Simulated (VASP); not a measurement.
# NaZr2AgS11 (P1) in VASP: further runs

The runs below take NaZr2AgS11 through single point, with PBEsol.

Everything below comes from runs of VASP 6.6.1. Logs are shortened: lines on timing, memory, paths and dates and some standing lists are left out, and cuts for length are marked.

## 1. The cell of the first run

The typed cell holds 15 atoms: a = 9.484 Å, b = 6.842 Å, c = 7.076 Å, α = 104.64°, β = 112.22°, γ = 96.78°.

## 2. Single point, PBEsol

INCAR

```
SYSTEM = NaZr2AgS11
PREC = Accurate ; ENCUT = 520
EDIFF = 1E-6 ; ISMEAR = 0
SIGMA = 0.1 ; LREAL = Auto
LASPH = .True. ; NELM = 100
ALGO = Normal ; ISIF = 2
LWAVE = .False. ; LCHARG = .False.
GGA = PS ; NBANDS = 67
```

KPOINTS

```
Automatic mesh
0
Gamma
  2 3 3
  0 0 0
```

POSCAR

```
NaZr2AgS11
1.0
    9.4843055700     -0.0063202400     -0.0564659600
   -0.8026782400      6.7943189200      0.0827626700
   -2.6404374700     -2.1887803100      6.1887954200
S Na Zr Ag
11 1 2 1
Direct
    0.3569272090      0.7487851278      0.6053243849
    0.6372889594      0.2559220350      0.3937855716
    0.0253338750      0.3398628014      0.3592782436
    1.0027702059      0.6738024705      0.6573954081
    0.4968669323      0.5039182303      0.9894756628
    0.3091773393      0.2237590321      0.5268989971
    0.6870112627      0.7833168679      0.4802421398
    0.1202410334      0.2512656662      0.8556935152
    0.8940398312      0.7309796882      0.1557262636
    0.7146403930      0.2028510262      0.9402793223
    0.2911501633      0.7887248473      0.0624717854
    1.0108860332      0.9983227806     -0.0075616021
    0.2325160735      0.5154153301      0.7439940702
    0.7581974588      0.5113498144      0.2698734662
    0.5051430138      0.9917790673      0.4946684926
```

Potentials or basis: VASP PAW PBE potentials, release 64 (S, Na_pv, Zr_sv, Ag).

Run with:

```sh
$ cat potpaw_PBE.64/S/POTCAR potpaw_PBE.64/Na_pv/POTCAR potpaw_PBE.64/Zr_sv/POTCAR potpaw_PBE.64/Ag/POTCAR > POTCAR
$ mpirun -np 1 vasp_std > vasp.out
```

OUTCAR:

```text
SYSTEM = NaZr2AgS11
   PREC = Accurate
   ENCUT = 520
   EDIFF = 1E-6
   ISMEAR = 0
   LREAL = Auto
   LASPH = .True.
   NELM = 100
   ISIF = 2
   GGA = PS

 ion  position               nearest neighbor table
   1  0.357  0.749  0.605-  13 2.48  15 2.51
   2  0.637  0.256  0.394-  15 2.48  14 2.49
   3  0.025  0.340  0.359-  13 2.54   4 2.78  14 2.84
   4  0.003  0.674  0.657-  13 2.49  14 2.68  12 2.78   3 2.78
   5  0.497  0.504  0.989-  13 2.48  14 2.51
   6  0.309  0.224  0.527-  13 2.55  15 2.62
   7  0.687  0.783  0.480-  15 2.38  14 2.41
   8  0.120  0.251  0.856-  13 2.44  12 2.49
   9  0.894  0.731  0.156-  14 2.35  12 2.73
  10  0.715  0.203  0.940-  14 2.58  15 2.87
  11  0.291  0.789  0.062-  13 2.36  15 2.81
  12  0.011  0.998  0.992-   8 2.49   9 2.73   4 2.78
  13  0.233  0.515  0.744-  11 2.36   8 2.44   1 2.48   5 2.48   4 2.49   3 2.54   6 2.55
  14  0.758  0.511  0.270-   9 2.35   7 2.41   2 2.49   5 2.51  10 2.58   4 2.68   3 2.84
  15  0.505  0.992  0.495-   7 2.38   2 2.48   1 2.51   6 2.62  11 2.81  10 2.87

  LATTYP: Found a triclinic cell.
 ALAT       =     8.5087291975
 B/A-ratio  =     0.8315673999
 C/A-ratio  =     1.6492163951
 COS(alpha) =     0.0020769762
 COS(beta)  =     0.6192083194
 COS(gamma) =     0.6282651953

  Lattice vectors:

 A1 = (  -3.4431157100,   4.6055386100,   6.2715580900)
 A2 = (  -2.6404374700,  -2.1887803100,   6.1887954200)
 A3 = (   5.2385116200,  11.3935372900,   6.2978548000)

Analysis of symmetry for initial positions (statically):
=====================================================================
 Subroutine PRICEL returns:
 Original cell was already a primitive cell.

 Routine SETGRP: Setting up the symmetry group for a
 triclinic supercell.

 Subroutine GETGRP returns: Found  1 space group operations
 (whereof  1 operations were pure point group operations)
 out of a pool of  2 trial point group operations.

The static configuration has the point symmetry C_1 .

Analysis of symmetry for dynamics (positions and initial velocities):
=====================================================================
 Subroutine PRICEL returns:
 Original cell was already a primitive cell.

 Routine SETGRP: Setting up the symmetry group for a
 triclinic supercell.

 Subroutine GETGRP returns: Found  1 space group operations
 (whereof  1 operations were pure point group operations)
 out of a pool of  2 trial point group operations.

The dynamic configuration has the point symmetry C_1 .

 Subroutine INISYM returns: Found  1 space group operations
 (whereof  1 operations are pure point group operations),
 and found     1 'primitive' translations

----------------------------------------------------------------------------------------

                                     Primitive cell

  volume of cell :     399.3781

  direct lattice vectors                    reciprocal lattice vectors
     9.484305570 -0.006320240 -0.056465960     0.105738895  0.011891192  0.049318830
    -0.802678240  6.794318920  0.082762670     0.000407399  0.146596250  0.052020252
    -2.640437470 -2.188780310  6.188795420     0.000959303 -0.001851935  0.161336647

  length of vectors
     9.484475763  6.842069249  7.075581816     0.117279416  0.155552991  0.161350127

  position of ions in fractional coordinates (direct lattice)
     0.356927209  0.748785128  0.605324385
     0.637288959  0.255922035  0.393785572
     0.025333875  0.339862801  0.359278244
     0.002770206  0.673802471  0.657395408
     0.496866932  0.503918230  0.989475663
     0.309177339  0.223759032  0.526898997
     0.687011263  0.783316868  0.480242140
     0.120241033  0.251265666  0.855693515
     0.894039831  0.730979688  0.155726264
     0.714640393  0.202851026  0.940279322
     0.291150163  0.788724847  0.062471785
     0.010886033  0.998322781  0.992438398
     0.232516074  0.515415330  0.743994070
     0.758197459  0.511349814  0.269873466
     0.505143014  0.991779067  0.494668493

  ion indices of the primitive-cell ions
   primitive index   ion index
                 1           1
[... 26 lines left out ...]
     0.052869447  0.005945596  0.024659415     0.500000000 -0.000000000 -0.000000000
     0.000135800  0.048865417  0.017340084     0.000000000  0.333333333 -0.000000000
     0.000319768 -0.000617312  0.053778882    -0.000000000  0.000000000  0.333333333

  Length of vectors
     0.058639708  0.051850997  0.053783376

  Shift w.r.t. Gamma in fractional coordinates (k-lattice)
     0.000000000  0.000000000  0.000000000

 Subroutine IBZKPT returns following result:
 ===========================================

 Found     10 irreducible k-points:

 Following reciprocal coordinates:
            Coordinates               Weight
  0.000000  0.000000  0.000000      1.000000
  0.500000  0.000000  0.000000      1.000000
 -0.000000  0.333333  0.000000      2.000000
  0.500000  0.333333 -0.000000      2.000000
  0.000000  0.000000  0.333333      2.000000
  0.500000  0.000000  0.333333      2.000000
  0.000000  0.333333  0.333333      2.000000
  0.500000  0.333333  0.333333      2.000000
  0.000000 -0.333333  0.333333      2.000000
  0.500000 -0.333333  0.333333      2.000000
   k-points           NKPTS =     10   k-points in BZ     NKDIM =     10   number of bands    NBANDS=     67
   number of dos      NEDOS =    301   number of ions     NIONS =     15
   total plane-waves  NPLWV = 209952
   dimension x,y,z NGX =    72 NGY =   54 NGZ =   54
   dimension x,y,z NGXF=   144 NGYF=  108 NGZF=  108
   ions per type =              11   1   2   1
   NGX,Y,Z   is equivalent  to a cutoff of  12.62, 13.12, 12.69 a.u.
   NGXF,Y,Z  is equivalent  to a cutoff of  25.24, 26.24, 25.38 a.u.
 SYSTEM =  NaZr2AgS11
   PREC   = accura    normal or accurate (medium, high low for compatibility)
   ISTART =      0    job   : 0-new  1-cont  2-samecut
   ICHARG =      2    charge: 1-file 2-atom 10-const
   ISPIN  =      1    spin polarized calculation?
   LNONCOLLINEAR =      F non collinear calculations
   LSORBIT =      F    spin-orbit coupling
   LASPH  =      T    aspherical Exc in radial PAW
   ENCUT  =  520.0 eV  38.22 Ry    6.18 a.u.  17.63 12.72 13.16*2*pi/ulx,y,z
   NELM   =    100;   NELMIN=  2; NELMDL= -5     # of ELM steps
   EDIFF  = 0.1E-05   stopping-criterion for ELM
   LREAL  =      T    real-space projection
   EDIFFG = 0.1E-04   stopping-criterion for IOM
   NSW    =      0    number of steps for IOM
   IBRION =     -1    ionic relax: 0-MD 1-quasi-New 2-CG
   NFREE  =      0    steps in history (QN), initial steepest desc. (CG)
   ISIF   =      2    stress and relaxation
   ISYM   =      2    0-nonsym 1-usesym 2-fastsym
   POTIM  = 0.5000    time-step for ionic-motion
   TEBEG  =    0.0;   TEEND  =   0.0 temperature during run
   PSTRESS=    0.0 pullay stress
   NELECT =     108.0000    total number of electrons
   NUPDOWN=      -1.0000    fix difference up-down
   EMIN   =  10.00;   EMAX   =-10.00  energy-range for DOS
   EFERMI =   0.00;   METHOD = LEGACY
   ISMEAR =     0;   SIGMA  =   0.10  broadening in eV -4-tet -1-fermi 0-gaus
   EFERMI_NEDOS =   21; number of points for ismear=-14 and -15
   IALGO  =     38    algorithm
   IMIX   =      4    mixing-type and parameters
     AMIX     =   0.40;   BMIX     =  1.00
     AMIX_MAG =   1.60;   BMIX_MAG =  1.00
  volume/ion in A,a.u.               =      26.63       179.68
  Fermi-wavevector in a.u.,A,eV,Ry     =   1.058656  2.000569 15.248750  1.120752
  Thomas-Fermi vector in A             =   2.193973
   LORBIT       =      0    0 simple, 1 ext, 2 COOP (PROOUT), +10 PAW based schemes
   GGA     = PS    functional components
   LHFCALC =     F    Hartree Fock is set to
   AEXX    =    0.0000 exact exchange contribution
   IVDW    =     0    specifies the selected vdW correction
   LEPSILON=     F    determine dielectric tensor
   LRPA    =     F    only Hartree local field effects (RPA)
 non-spin polarized calculation
 Gauss-broadening in eV      SIGMA  =   0.10
  energy-cutoff  :      520.00
  volume of cell :      399.38
 maximum number of plane-waves:     10775
 NGX is ok and might be reduce to    72

 number of electron     108.0000003 magnetization

 Free energy of the ion-electron system (eV)
  ---------------------------------------------------
  ext. energy  EPLUGINS =         0.00000000
  ---------------------------------------------------
  free energy    TOTEN  =       -69.77185225 eV

  energy without entropy =      -69.67437172  energy(sigma->0) =      -69.72311198

 E-fermi :   1.6426     XC(G=0):  -8.5952

 val. band max:        1.6368387485   @ k =   0.0000  -0.3333   0.3333
 cond. band min:       1.6516119147   @ k =   0.0000   0.3333   0.3333
 fundamental gap:      0.0147731663
 Fermi energy:         1.6426276879

 k-point     1 :       0.0000    0.0000    0.0000
  band No.  band energies     occupation
      1     -46.4729      2.00000
      2     -46.1644      2.00000
      3     -24.6590      2.00000
      4     -24.6553      2.00000
      5     -24.6430      2.00000
      6     -24.4390      2.00000
[... 679 lines left out ...]
     65       5.5019      0.00000
     66       5.5797      0.00000
 [bands above 66 left out]

------------------------ aborting loop because EDIFF is reached ----------------------------------------

  FORCE on cell =-STRESS in cart. coord.  units (eV):
  Direction    XX          YY          ZZ          XY          YZ          ZX
  --------------------------------------------------------------------------------------
  -------------------------------------------------------------------------------------
  Total       -4.0586649     -3.9571593     -3.4617315      0.5623702      0.7213617     -1.7310975
  in kB      -16.2820666    -15.8748586    -13.8873608      2.2560496      2.8938727     -6.9446102
  external PRESSURE =     -15.3480954 kB  Pullay stress =       0.0000000 kB

 VOLUME and BASIS-vectors are now :
 -----------------------------------------------------------------------------
  energy-cutoff  :      520.00
  volume of cell :      399.38
      direct lattice vectors                 reciprocal lattice vectors
     9.484305570 -0.006320240 -0.056465960     0.105738895  0.011891192  0.049318830
    -0.802678240  6.794318920  0.082762670     0.000407399  0.146596250  0.052020252
    -2.640437470 -2.188780310  6.188795420     0.000959303 -0.001851935  0.161336647

 POSITION                                       TOTAL-FORCE (eV/Angst)
 -----------------------------------------------------------------------------------
      1.18585      3.76031      3.78805         0.468622      0.772329     -0.316399
      4.79905      0.87288      2.42225        -0.335634     -0.536901      0.191951
     -0.98118      1.52260      2.25020         0.233754     -0.082346     -0.301990
     -2.25038      3.13912      4.12409        -0.297176      0.479163     -0.096954
      1.69530      1.25490      6.13731         0.263367     -0.099861      0.249262
      1.36148      0.36507      3.26193         0.147145     -0.291191     -0.164180
      4.61902      4.26662      2.99816        -0.353783      0.304478      0.268680
     -1.32069     -0.16651      5.30972         0.267865      0.453238     -0.259460
      7.48142      4.62001      0.97377         0.436433      0.292835     -0.086763
      4.13230     -0.68435      5.79563        -0.479662      0.393997      0.052565
      1.96331      5.22027      0.43546        -0.128837      0.509447      1.380973
     -3.31856      4.61062      6.22401        -0.423121     -0.420635      0.340894
     -0.17293      1.87199      4.63395         0.355118     -0.971717     -0.841730
      6.06794      2.87879      1.66970         0.320667     -1.092703     -0.470566
      2.68871      5.65255      3.11496        -0.474756      0.289866      0.053716
 -----------------------------------------------------------------------------------
    total drift:                               -0.002557      0.000491      0.002503

  FREE ENERGIE OF THE ION-ELECTRON SYSTEM (eV)
  ---------------------------------------------------
  free  energy   TOTEN  =       -69.7718522458 eV

  energy  without entropy=      -69.6743717165  energy(sigma->0) =      -69.72311198
```

It took 10 min on 1 thread of Intel Xeon Platinum 8488C (Sapphire Rapids), shared host; peak memory 0.58 GiB.

Results:

| Item | Value |
| --- | --- |
| Free energy | -69.7719 eV |
| Pressure | -1.5 GPa |
| Largest force | 1.478 eV/Å |
| Band gap on the k mesh | zero (bands 54 and 55 overlap by 0.20 eV) |

Forces on the atoms (eV/Å):
```
S    0.469  0.772 -0.316
S   -0.336 -0.537  0.192
S    0.234 -0.082 -0.302
S   -0.297  0.479 -0.097
S    0.263 -0.100  0.249
S    0.147 -0.291 -0.164
S   -0.354  0.304  0.269
S    0.268  0.453 -0.259
S    0.436  0.293 -0.087
S   -0.480  0.394  0.053
S   -0.129  0.509  1.381
Na  -0.423 -0.421  0.341
Zr   0.355 -0.972 -0.842
Zr   0.321 -1.093 -0.471
Ag  -0.475  0.290  0.054
```

Stress tensor (GPa, compression positive):
```
-1.63  0.23 -0.69
 0.23 -1.59  0.29
-0.69  0.29 -1.39
```

Caveat: the k points lie up to 0.37 Å⁻¹ apart; the PAW data sets were made with another functional, which shifts forces and pressure a little.

(Part 1 of 2 ends here.)

The gap in the log of VASP goes by the Fermi energy; the results here count the filled bands.